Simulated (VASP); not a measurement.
## TePdS: single point with PBE0

The system is TePdS, a slab with vacuum.

```xyz
3
Lattice="3.9886 0.0000 0.0000 -1.9943 3.4542 0.0000 0.0000 0.0000 30.6553" Properties=species:S:1:pos:R:3 pbc="T T T"
Pd    0.0000    2.3028    9.0228
S     1.9943    1.1514   10.2128
Te    1.9943    1.1514    7.7644
```

```
Program                            : VASP 6.6.1
Task                               : single point
Functional                         : PBE0
Potentials or basis                : VASP PAW PBE potentials, release 64 (Pd, S, Te)
Cutoff                             : 520 eV
k mesh                             : 6 × 6 × 1
Occupations                        : gaussian, width 0.01 eV
Spin                               : no spin polarisation
Dipole correction                  : yes
Grid for exact exchange (PRECFOCK) : Normal
Further INCAR settings             : ALGO = Normal; EDIFF = 1e-06; NBANDS = 18
Share of exact exchange            : 0.25
```

- Largest force: 0.504 eV/Å
- Band gap on the k mesh: 0.59 eV (least direct gap 1.09 eV)

Forces in eV/Å, atoms in the order of the input:
```
Pd   0.000  0.000  0.124
S    0.000  0.000 -0.504
Te   0.000  0.000  0.380
```

Levels at points of the mesh, in eV from the valence-band top:
```
           k point  band 9  band 10  band 11  band 12  band 13  band 14
(0.00, 0.00, 0.00)   -1.19    -1.19     0.00     1.09     1.09     2.84
(0.50, 0.00, 0.00)   -3.85    -3.26    -2.74     1.39     2.42     4.26
```

Wall time 41 min on 1 thread of Intel(R) Xeon(R) Platinum 8259CL CPU @ 2.50GHz (Skylake/Cascade Lake) (shared host), peak memory 0.63 GiB.

Caveat: the PAW data sets were made with another functional, which shifts forces and pressure a little; spin-orbit coupling is left out, which moves the levels of the heavy elements.
